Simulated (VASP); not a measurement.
Input of a VASP 6.6.1 run:

INCAR

```
  PREC = Accurate
  ENCUT = 520
  EDIFF = 1E-6
  ISMEAR = 0
  SIGMA = 0.1
  LREAL = F
  LASPH = T
  NELM = 80
  ALGO = Normal
  ISIF = 2
  LWAVE = F
  LCHARG = T
  GGA = PS
  LELF = T
  LVHAR = T
  NBANDS = 20
```

File KPOINTS:

```
Automatic mesh
0
Gamma
  14 14 14
```

The input POSCAR:

```
PbO2
1.0
    0.0000000000      2.7805118875      2.7805118875
    2.7805118875      0.0000000000      2.7805118875
    2.7805118875      2.7805118875      0.0000000000
Pb O
1 2
Direct
    0.0000000000      0.0000000000      0.0000000000
    0.2500000000      0.2500000000      0.2500000000
    0.7500000000      0.7500000000      0.7500000000
```

Potentials or basis: VASP PAW PBE potentials, release 64 (Pb_d, O).

Command:

```sh
$ cat potpaw_PBE.64/Pb_d/POTCAR potpaw_PBE.64/O/POTCAR > POTCAR
$ mpirun -np 1 vasp_std > vasp.out
```

**Question.** Estimate the pressure.

**Answer.** -14.1 GPa.

**Question.** Predict the band gap on the k mesh.

**Answer.** Zero (bands 13 and 14 overlap by 1.06 eV).

Caveat: the cell differs from its parent crystal (strained); the cell stands under tension; the PAW data sets were made with another functional, which shifts forces and pressure a little; spin-orbit coupling is left out, which moves the levels of the heavy elements.

The PBEsol single point behind this (3 atoms in its input) took 38 s (wall time) on one MPI rank of Intel Xeon 6975P-C (Granite Rapids). The host was shared with other jobs.
